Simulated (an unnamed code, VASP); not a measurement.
**Two plane-wave programs on NiO2**

```
CELL_PARAMETERS angstrom
2.76096 0.00000 0.00000
-1.38048 2.39106 0.00000
0.00000 0.00000 4.55586
ATOMIC_POSITIONS crystal
Ni 0.00000 0.00000 0.50000
O 0.33333 0.66667 0.29396
O 0.66667 0.33333 0.70604
```

Alike in both runs: task single point; functional PBEsol; k mesh 11 × 11 × 6; occupations fermi-dirac, width 0.05 eV; collinear spin.

|  | VASP | unnamed code |
| --- | --- | --- |
| version | VASP 6.6.1 | unnamed code |
| potentials or method | VASP PAW PBE potentials, release 64 (Ni_sv_GW, O) | unnamed-code PAW |
| plane-wave cutoff (eV) | 700 | 420 |
| valence electrons in the cell | 30 | 30 |

The unnamed code gave:

```
gap on the k mesh at the Fermi level (eV)                     : 0.93
least direct gap on the mesh (eV)                             : 1.22
pressure (GPa)                                                : 3.6
traceless stress, the component that is largest in VASP (GPa) : -1.99
rms of the force components (eV/Å)                            : 0.040
net moment per atom (μB)                                      : 0.00
```

Estimate VASP's values.

gap on the k mesh at the Fermi level (eV): 0.92; least direct gap on the mesh (eV): 1.21; pressure (GPa): 3.6; traceless stress, the component that is largest in VASP (GPa): -2.49; rms of the force components (eV/Å): 0.062; net moment per atom (μB): 0.00.

VASP's potentials were made for PBE, not for PBEsol. Atom by atom the forces differ by 0.022 eV/Å (rms over components). The functional is the same, so the differences come from potentials, cutoffs and numerics.

Noted on the unnamed code's run: odd divisions of the mesh miss points on the zone boundary, where band edges often lie, so the gap on the mesh can be too wide.

Time and hardware:

- unnamed code: 3.4 s of wall time on 2 threads of an Arm Neoverse V2, started by `dft run input.yaml --threads 2 --pin off --max-ram 5632MiB --backend cpu --events-out ev --progress --plain --runs-dir out`.

Each run was timed once on a shared host, so it is rough. A time includes anything else that the run computed. The unnamed code was a development build.
